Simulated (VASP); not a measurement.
# HfGa2Te3 (I4/mmm) in VASP: a series of runs

Runs on HfGa2Te3. Level: PBE. Tasks: relaxation of cell and atoms, single point.

Everything below comes from runs of VASP 6.6.1. Logs are shortened: lines on timing, memory, paths and dates and some standing lists are left out, and cuts for length are marked.

### Step 1. The cell of the first run

It takes space group I4/mmm (No. 139, tetragonal). Conventional cell: a = 5.775 Å, b = 5.775 Å, c = 10.837 Å, α = 90.00°, β = 90.00°, γ = 90.00°. Hf (site symmetry 4/mmm) has 4 Te at 2.89 Å within 3.8 Å. Within 3.6 Å of Ga (site symmetry -4m2) lie 2 Te at 2.71 Å. Te (site symmetry mmm) has 2 Ga at 2.71 Å and 2 Hf at 2.89 Å and 2 Te at 2.89 Å within 3.6 Å. Te (site symmetry 4/mmm) has 4 Te at 2.89 Å within 3.8 Å.

The cell was generated, and may not be a known phase.

### Step 2. Relaxation of cell and atoms, PBE

The input, INCAR:

```
  ALGO = Normal
  EDIFF = 1E-6
  EDIFFG = -0.04
  ENCUT = 600
  GGA = PE
  IBRION = 2
  ISIF = 3
  ISMEAR = 0
  LASPH = True
  LCHARG = False
  LREAL = False
  LWAVE = False
  NELM = 80
  NSW = 90
  PREC = Accurate
  SIGMA = 0.1
```

The input, KPOINTS:

```
k-points
0
Gamma
  4 4 4
```

The input, POSCAR:

```
HfGa2Te3
1.0
   -2.8877374200      2.8877374200      5.4186065100
    2.8877374200     -2.8877374200      5.4186065100
    2.8877374200      2.8877374200     -5.4186065100
Hf Ga Te
1 2 3
Direct
    0.5000000000      0.5000000000      0.0000000000
    0.7500000000      0.2500000000      0.5000000000
    0.2500000000      0.7500000000      0.5000000000
    0.5000000000      0.0000000000      0.5000000000
    0.0000000000      0.5000000000      0.5000000000
    0.0000000000      0.0000000000      0.0000000000
```

Potentials or basis: VASP PAW PBE potentials, release 64 (Hf_pv, Ga_d, Te).

Started as:

```bash
$ cat potpaw_PBE.64/Hf_pv/POTCAR potpaw_PBE.64/Ga_d/POTCAR potpaw_PBE.64/Te/POTCAR > POTCAR
$ mpirun -np 1 vasp_std > vasp.out
```

OUTCAR:

```text
EDIFF = 1E-6
   EDIFFG = -0.04
   ENCUT = 600
   GGA = PE
   IBRION = 2
   ISIF = 3
   ISMEAR = 0
   LASPH = True
   LREAL = False
   NELM = 80
   NSW = 90
   PREC = Accurate

 ion  position               nearest neighbor table
   1  0.500  0.500  0.000-   4 2.89   5 2.89   4 2.89   5 2.89
   2  0.750  0.250  0.500-   4 2.71   5 2.71
   3  0.250  0.750  0.500-   4 2.71   5 2.71
   4  0.500  0.000  0.500-   2 2.71   3 2.71   1 2.89   6 2.89   1 2.89   6 2.89
   5  0.000  0.500  0.500-   2 2.71   3 2.71   1 2.89   6 2.89   6 2.89   1 2.89
   6  0.000  0.000  0.000-   4 2.89   5 2.89   5 2.89   4 2.89

  LATTYP: Found a body centered tetragonal cell.
 ALAT       =     5.7754748400
 C/A-ratio  =     1.8764193976

  Lattice vectors:

 A1 = (  -2.8877374200,   2.8877374200,   5.4186065100)
 A2 = (   2.8877374200,  -2.8877374200,   5.4186065100)
 A3 = (   2.8877374200,   2.8877374200,  -5.4186065100)

Analysis of symmetry for initial positions (statically):
=====================================================================
 Subroutine PRICEL returns:
 Original cell was already a primitive cell.

 Routine SETGRP: Setting up the symmetry group for a
 body centered tetragonal supercell.

 Subroutine GETGRP returns: Found 16 space group operations
 (whereof 16 operations were pure point group operations)
 out of a pool of 16 trial point group operations.

The static configuration has the point symmetry D_4h.

Analysis of symmetry for dynamics (positions and initial velocities):
=====================================================================
 Subroutine PRICEL returns:
 Original cell was already a primitive cell.

 Routine SETGRP: Setting up the symmetry group for a
 body centered tetragonal supercell.

 Subroutine GETGRP returns: Found 16 space group operations
 (whereof 16 operations were pure point group operations)
 out of a pool of 16 trial point group operations.

The dynamic configuration has the point symmetry D_4h.

 Subroutine INISYM returns: Found 16 space group operations
 (whereof 16 operations are pure point group operations),
 and found     1 'primitive' translations

----------------------------------------------------------------------------------------

                                     Primitive cell

  volume of cell :     180.7436

  direct lattice vectors                    reciprocal lattice vectors
    -2.887737420  2.887737420  5.418606510     0.000000000  0.173145937  0.092274646
     2.887737420 -2.887737420  5.418606510     0.173145937  0.000000000  0.092274646
     2.887737420  2.887737420 -5.418606510     0.173145937  0.173145937  0.000000000

  length of vectors
     6.785230381  6.785230381  6.785230381     0.196199199  0.196199199  0.244865332

  position of ions in fractional coordinates (direct lattice)
     0.500000000  0.500000000  0.000000000
     0.750000000  0.250000000  0.500000000
     0.250000000  0.750000000  0.500000000
     0.500000000  0.000000000  0.500000000
     0.000000000  0.500000000  0.500000000
     0.000000000  0.000000000  0.000000000

  ion indices of the primitive-cell ions
   primitive index   ion index
                 1           1
                 2           2
                 3           3
                 4           4
                 5           5
                 6           6

----------------------------------------------------------------------------------------

 KPOINTS: k-points

Automatic generation of k-mesh.
 Grid dimensions read from file:
 generate k-points for:    4    4    4

 Generating k-lattice:

  Cartesian coordinates                     Fractional coordinates (reciprocal lattice)
     0.000000000  0.043286484  0.023068662     0.250000000 -0.000000000  0.000000000
     0.043286484  0.000000000  0.023068662    -0.000000000  0.250000000  0.000000000
     0.043286484  0.043286484  0.000000000     0.000000000  0.000000000  0.250000000

  Length of vectors
     0.049049800  0.049049800  0.061216333

  Shift w.r.t. Gamma in fractional coordinates (k-lattice)
     0.000000000  0.000000000  0.000000000

 Subroutine IBZKPT returns following result:
 ===========================================

 Found     13 irreducible k-points:

 Following reciprocal coordinates:
            Coordinates               Weight
  0.000000  0.000000  0.000000      1.000000
  0.250000  0.000000  0.000000      8.000000
  0.500000  0.000000  0.000000      4.000000
  0.250000  0.250000  0.000000      8.000000
  0.500000  0.250000  0.000000     16.000000
 -0.250000  0.250000  0.000000      4.000000
  0.500000  0.500000  0.000000      2.000000
  0.250000  0.250000  0.250000      2.000000
 -0.250000  0.250000  0.250000      4.000000
  0.500000  0.500000  0.250000      4.000000
 -0.250000  0.500000  0.250000      8.000000
 -0.250000 -0.250000  0.250000      2.000000
  0.500000  0.500000  0.500000      1.000000
   k-points           NKPTS =     13   k-points in BZ     NKDIM =     13   number of bands    NBANDS=     32
   number of dos      NEDOS =    301   number of ions     NIONS =      6
   total plane-waves  NPLWV = 157464
   dimension x,y,z NGX =    54 NGY =   54 NGZ =   54
   dimension x,y,z NGXF=   108 NGYF=  108 NGZF=  108
   ions per type =               1   2   3
   NGX,Y,Z   is equivalent  to a cutoff of  13.23, 13.23, 13.23 a.u.
   NGXF,Y,Z  is equivalent  to a cutoff of  26.46, 26.46, 26.46 a.u.
 SYSTEM =  unknown system
   PREC   = accura    normal or accurate (medium, high low for compatibility)
   ISTART =      0    job   : 0-new  1-cont  2-samecut
   ICHARG =      2    charge: 1-file 2-atom 10-const
   ISPIN  =      1    spin polarized calculation?
   LNONCOLLINEAR =      F non collinear calculations
   LSORBIT =      F    spin-orbit coupling
   LASPH  =      T    aspherical Exc in radial PAW
   ENCUT  =  600.0 eV  44.10 Ry    6.64 a.u.  13.55 13.55 13.55*2*pi/ulx,y,z
   NELM   =     80;   NELMIN=  2; NELMDL= -5     # of ELM steps
   EDIFF  = 0.1E-05   stopping-criterion for ELM
   LREAL  =      F    real-space projection
   EDIFFG = -.4E-01   stopping-criterion for IOM
   NSW    =     90    number of steps for IOM
   IBRION =      2    ionic relax: 0-MD 1-quasi-New 2-CG
   NFREE  =      1    steps in history (QN), initial steepest desc. (CG)
   ISIF   =      3    stress and relaxation
   ISYM   =      2    0-nonsym 1-usesym 2-fastsym
   POTIM  = 0.5000    time-step for ionic-motion
   TEBEG  =    0.0;   TEEND  =   0.0 temperature during run
   PSTRESS=    0.0 pullay stress
   NELECT =      54.0000    total number of electrons
   NUPDOWN=      -1.0000    fix difference up-down
   EMIN   =  10.00;   EMAX   =-10.00  energy-range for DOS
   EFERMI =   0.00;   METHOD = LEGACY
   ISMEAR =     0;   SIGMA  =   0.10  broadening in eV -4-tet -1-fermi 0-gaus
   EFERMI_NEDOS =   21; number of points for ismear=-14 and -15
   IALGO  =     38    algorithm
   IMIX   =      4    mixing-type and parameters
     AMIX     =   0.40;   BMIX     =  1.00
     AMIX_MAG =   1.60;   BMIX_MAG =  1.00
  volume/ion in A,a.u.               =      30.12       203.29
  Fermi-wavevector in a.u.,A,eV,Ry     =   1.094423  2.068159 16.296528  1.197761
  Thomas-Fermi vector in A             =   2.230727
   LORBIT       =      0    0 simple, 1 ext, 2 COOP (PROOUT), +10 PAW based schemes
   GGA     = PE    functional components
   LHFCALC =     F    Hartree Fock is set to
   AEXX    =    0.0000 exact exchange contribution
   IVDW    =     0    specifies the selected vdW correction
   LEPSILON=     F    determine dielectric tensor
   LRPA    =     F    only Hartree local field effects (RPA)
 conjugate gradient relaxation of ions
 non-spin polarized calculation
 Gauss-broadening in eV      SIGMA  =   0.10
  energy-cutoff  :      600.00
  volume of cell :      180.74
 maximum number of plane-waves:      6105
   NGX = 27   NGY = 27   NGZ = 27

--------------------------------------- Ionic step        1  -------------------------------------------

 number of electron      53.9999993 magnetization

 Free energy of the ion-electron system (eV)
  ---------------------------------------------------
  ext. energy  EPLUGINS =         0.00000000
  ---------------------------------------------------
  free energy    TOTEN  =       -21.88072658 eV

  energy without entropy =      -21.85424817  energy(sigma->0) =      -21.86748738

------------------------ aborting loop because EDIFF is reached ----------------------------------------

  FORCE on cell =-STRESS in cart. coord.  units (eV):
  Direction    XX          YY          ZZ          XY          YZ          ZX
  --------------------------------------------------------------------------------------
  -------------------------------------------------------------------------------------
  Total        2.0222305      2.0222305      8.9218924      0.0000000     -0.0000000      0.0000000
  in kB       17.9257869     17.9257869     79.0869011      0.0000000     -0.0000000      0.0000000
  external PRESSURE =      38.3128250 kB  Pullay stress =       0.0000000 kB
[... 145 lines left out ...]
  energy  without entropy=      -22.4602367852  energy(sigma->0) =      -22.48423303

--------------------------------------- Ionic step        5  -------------------------------------------

 number of electron      53.9999999 magnetization

 Free energy of the ion-electron system (eV)
  ---------------------------------------------------
  ext. energy  EPLUGINS =         0.00000000
  ---------------------------------------------------
  free energy    TOTEN  =       -22.51257425 eV

  energy without entropy =      -22.46327503  energy(sigma->0) =      -22.48792464

 E-fermi :   3.7748     XC(G=0):  -8.5576

 val. band max:        3.7618476413   @ k =   0.5000   0.2500   0.0000
 cond. band min:       3.7883118478   @ k =  -0.2500   0.2500   0.2500
 fundamental gap:      0.0264642065
 Fermi energy:         3.7747569420

 k-point     1 :       0.0000    0.0000    0.0000
  band No.  band energies     occupation
      1     -28.4878      2.00000
      2     -28.4878      2.00000
      3     -28.3429      2.00000
      4     -11.2096      2.00000
      5     -11.1862      2.00000
      6     -11.1840      2.00000
[... 477 lines left out ...]
  FREE ENERGIE OF THE ION-ELECTRON SYSTEM (eV)
  ---------------------------------------------------
  free  energy   TOTEN  =       -22.5125742532 eV

  energy  without entropy=      -22.4632750291  energy(sigma->0) =      -22.48792464

 reached required accuracy - stopping structural energy minimisation
```

Wall time 5 min (1 thread of Intel Xeon 6975P-C (Granite Rapids), shared host); peak memory 0.49 GiB.

Results:

```
Free energy                           : -22.5126 eV
Relaxed volume                        : 35.43 Å³/atom
Relaxed cell                          : a = 7.477 Å, b = 7.477 Å, c = 7.477 Å, α = 134.02°, β = 134.02°, γ = 67.06°
Space group after relaxing (to 0.1 Å) : I4/mmm (No. 139)
Energy gained by relaxing             : 105.3 meV/atom
Ionic steps                           : 5
Pressure after relaxing               : 0.0 GPa
Band gap on the k mesh                : zero (bands 27 and 28 overlap by 0.98 eV)
```

Step by step:
| step | energy change (eV) | largest force (eV/Å) | pressure (GPa) | volume (Å³) |
| --- | --- | --- | --- | --- |
| 1 | 0.0000 | 0.0000 | 3.83 | 180.74 |
| 2 | -0.4655 | 0.0000 | 0.70 | 200.06 |
| 3 | -0.5705 | 0.0000 | -0.95 | 215.57 |
| 4 | -0.6275 | 0.0000 | 0.28 | 211.82 |
| 5 | -0.6318 | 0.0000 | -0.03 | 212.60 |

Final structure:
```
Hf Ga Te
1.0
    -2.92029    2.92029    6.23241
     2.92029   -2.92029    6.23241
     2.92029    2.92029   -6.23241
Hf Ga Te
1 2 3
Direct
  0.50000 0.50000 0.00000
  0.75000 0.25000 0.50000
  0.25000 0.75000 0.50000
  0.50000 0.00000 0.50000
  0.00000 0.50000 0.50000
  0.00000 0.00000 0.00000
```

Levels at points of the mesh, in eV from the Fermi level:
| k point | band 24 | band 25 | band 26 | band 27 | band 28 | band 29 | band 30 | band 31 |
| --- | --- | --- | --- | --- | --- | --- | --- | --- |
| (0.00, 0.00, 0.00) | -0.80 | -0.65 | -0.65 | -0.59 | -0.25 | 0.07 | 1.00 | 1.34 |
| (0.50, 0.00, 0.00) | -1.70 | -1.50 | -1.31 | -0.09 | 0.20 | 0.63 | 0.85 | 1.27 |
| (0.50, 0.50, 0.00) | -2.07 | -1.49 | -1.47 | -1.12 | -0.67 | -0.20 | 1.45 | 1.50 |
| (0.50, 0.50, 0.50) | -2.10 | -0.57 | -0.42 | -0.16 | 0.08 | 0.08 | 0.69 | 0.92 |

Caveat: the volume moved by over 15 % at a fixed basis, so the end points are rough; spin-orbit coupling is left out, which moves the levels of the heavy elements.

### Step 3. Single point, PBE

This run uses another cell than the first one, of 35.47 Å³/atom.

The input, INCAR:

```
SYSTEM = HfGa2Te3
PREC = Accurate
ENCUT = 520
EDIFF = 1E-6
ISMEAR = 0
SIGMA = 0.1
LREAL = .FALSE.
LASPH = .TRUE.
NELM = 80
ALGO = Normal
ISIF = 2
LWAVE = .FALSE.
LCHARG = .FALSE.
GGA = PE
NBANDS = 36
```

The input, KPOINTS:

```
regular mesh
0
G
  10 10 10
  0 0 0
```

Edit POSCAR of step 2 so:

```diff
@@ -2,5 +2,5 @@
 1.0
-   -2.8877374200      2.8877374200      5.4186065100
-    2.8877374200     -2.8877374200      5.4186065100
-    2.8877374200      2.8877374200     -5.4186065100
+   -2.9303474290      2.9303474290      6.1959606662
+    2.9303474290     -2.9303474290      6.1959606662
+    2.9303474290      2.9303474290     -6.1959606662
 Hf Ga Te
```

Potentials or basis: VASP PAW PBE potentials, release 64 (Hf_pv, Ga_d, Te).

Started as:

```bash
$ cat potpaw_PBE.64/Hf_pv/POTCAR potpaw_PBE.64/Ga_d/POTCAR potpaw_PBE.64/Te/POTCAR > POTCAR
$ mpirun -np 1 vasp_std > vasp.out
```

Wall time 8.8 min (1 thread of Intel Xeon 6975P-C (Granite Rapids), shared host); peak memory 0.94 GiB.

The run converged. Its results:

```yaml
Free_energy: -22.3197 eV
Pressure: -0.1 GPa
Band_gap_on_the_k_mesh: zero (bands 27 and 28 overlap by 1.05 eV)
```

Stress tensor (GPa, compression positive):
```
-0.10  0.00  0.00
 0.00 -0.10  0.00
 0.00  0.00  0.05
```

Levels at points of the mesh, in eV from the Fermi level:
```
           k point  band 24  band 25  band 26  band 27  band 28  band 29  band 30  band 31
(0.00, 0.00, 0.00)    -0.71    -0.62    -0.62    -0.46    -0.12     0.07     1.09     1.37
(0.50, 0.00, 0.00)    -1.59    -1.39    -1.19    -0.06     0.21     0.73     0.86     1.32
(0.50, 0.50, 0.00)    -1.96    -1.34    -1.32    -0.98    -0.65    -0.15     1.46     1.52
(0.50, 0.50, 0.50)    -1.93    -0.44    -0.41    -0.06     0.13     0.13     0.74     0.96
```

Caveat: spin-orbit coupling is left out, which moves the levels of the heavy elements.

The gap in the log of VASP goes by the Fermi energy; the results here count the filled bands.